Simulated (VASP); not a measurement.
**Cu: single point with PBE**

Cu:

```
Cu
1.0
     5.47009    0.00000   -0.00656
     0.00000    5.47009   -0.00013
    -1.64333   -0.54706    1.92568
Cu
5
Direct
  0.00000 0.00000 0.00000
  0.20000 0.40000 0.00000
  0.40000 0.80000 0.00000
  0.60000 0.20000 0.00000
  0.80000 0.60000 0.00000
```

- Program: VASP 6.6.1
- Task: single point
- Functional: PBE
- Potentials or basis: VASP PAW PBE potentials, release 64 (Cu)
- Cutoff: 520 eV
- k mesh: 7 × 7 × 18
- Occupations: gaussian, width 0.1 eV
- Spin: no spin polarisation

- Pressure: 6.9 GPa
- Band gap on the k mesh: zero (an odd number of electrons rules out a gap without spin polarisation)

Stress tensor (GPa, compression positive):
```
10.20  0.04 -0.01
 0.04  9.97  0.00
-0.01  0.00  0.43
```

Levels at points of the mesh, in eV from the Fermi level:
| k point | band 23 | band 24 | band 25 | band 26 | band 27 | band 28 | band 29 | band 30 | band 31 | band 32 |
| --- | --- | --- | --- | --- | --- | --- | --- | --- | --- | --- |
| (0.00, 0.00, 0.00) | -1.80 | -1.80 | -1.73 | -1.73 | -1.05 | -1.05 | 1.34 | 1.34 | 5.10 | 5.10 |
| (0.00, 0.00, 0.50) | -1.65 | -1.55 | -1.55 | -0.24 | -0.24 | 0.07 | 2.94 | 2.94 | 4.89 | 4.89 |

Run time: 9.1 min on 1 thread of Intel(R) Xeon(R) 6975P-C (Granite Rapids), with other jobs on the host, peak memory 0.66 GiB.

Caveat: the stress differs along the axes, from 0 to 10 GPa.
